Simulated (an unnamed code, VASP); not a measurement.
B in VASP and in the unnamed code

File INCAR:

```
SYSTEM = B
PREC = Accurate
ENCUT = 600
EDIFF = 1E-7
ISMEAR = 0
SIGMA = 0.1
LREAL = .FALSE.
LASPH = .TRUE.
NELM = 60
ALGO = Normal
ISIF = 3
LWAVE = .FALSE.
LCHARG = .FALSE.
GGA = PS
IBRION = 2
NSW = 80
EDIFFG = -0.05
```

Contents of KPOINTS:

```
Automatic mesh
0
G
  10 10 10
  0 0 0
```

File POSCAR:

```
B
1.0
    0.0000000000      1.5891208739      1.5891208739
    1.5891208739      0.0000000000      1.5891208739
    1.5891208739      1.5891208739      0.0000000000
B
1
Direct
    0.0000000000      0.0000000000      0.0000000000
```

Input for the unnamed code:

```yaml
crystal:
  lattice:
    - [0.0, 1.5891208739, 1.5891208739]
    - [1.5891208739, 0.0, 1.5891208739]
    - [1.5891208739, 1.5891208739, 0.0]
  atoms:
    - { symbol: B, position: [0.0, 0.0, 0.0] }
basis:
  ecutwfc: 420
kpoints:
  mp_grid: { grid: [10, 10, 10] }
hamiltonian:
  xc: pbesol
scf:
  occupations: { method: gaussian, width: 0.1 }
output:
  forces: true
  stress: true
  eigenvalues: true
relax:
  adjacent_minimum: "off"
  f_tol: 0.05
  max_steps: 60
  cell: { stress_tol: 0.5 }
```

Alike in both runs: task relaxation of cell and atoms; functional PBEsol; k mesh 10 × 10 × 10; occupations gaussian, width 0.1 eV; no spin polarisation.

|  | VASP | unnamed code |
| --- | --- | --- |
| version | VASP 6.6.1 | unnamed code |
| potentials or method | VASP PAW PBE potentials, release 64 (B), cutoff 600 eV | scalar-relativistic, plane waves, PAW |
| valence electrons in the cell | 3 | 3 |

```tsv
	VASP	unnamed code	unnamed code less VASP
gap on the k mesh at the Fermi level, each at its own relaxed structure (eV)	none	none	-
relaxed volume (Å³/atom)	5.81	5.83	+0.016
relaxed cell length with the largest relative difference (Å)	2.018	2.020	+0.0019
```

VASP's potentials were made for PBE, not for PBEsol. A gap of «none» marks a metal or a gap that the smearing closes.

Noted on VASP's run: the volume moved by over 15 %.

Run times:

|  | VASP | unnamed code |
| --- | --- | --- |
| wall time | not given | 1.1 s |
| run on | 1 core | 1 thread |
| processor | Intel Xeon 6975P-C (Granite Rapids) | Intel Xeon 6975P-C (Granite Rapids) |
| launch command | `mpirun -np 1 vasp_std > vasp.out` | `dft run input.yaml --threads 1 --pin off --max-ram 2560MiB --backend cpu --events-out ev --progress --plain --runs-dir out` |

Each run was timed once on a host shared with other jobs, which can slow it. The unnamed code's time covers its whole relaxation, of 6 steps. The unnamed code was a development build. These times show the scale of the cost.
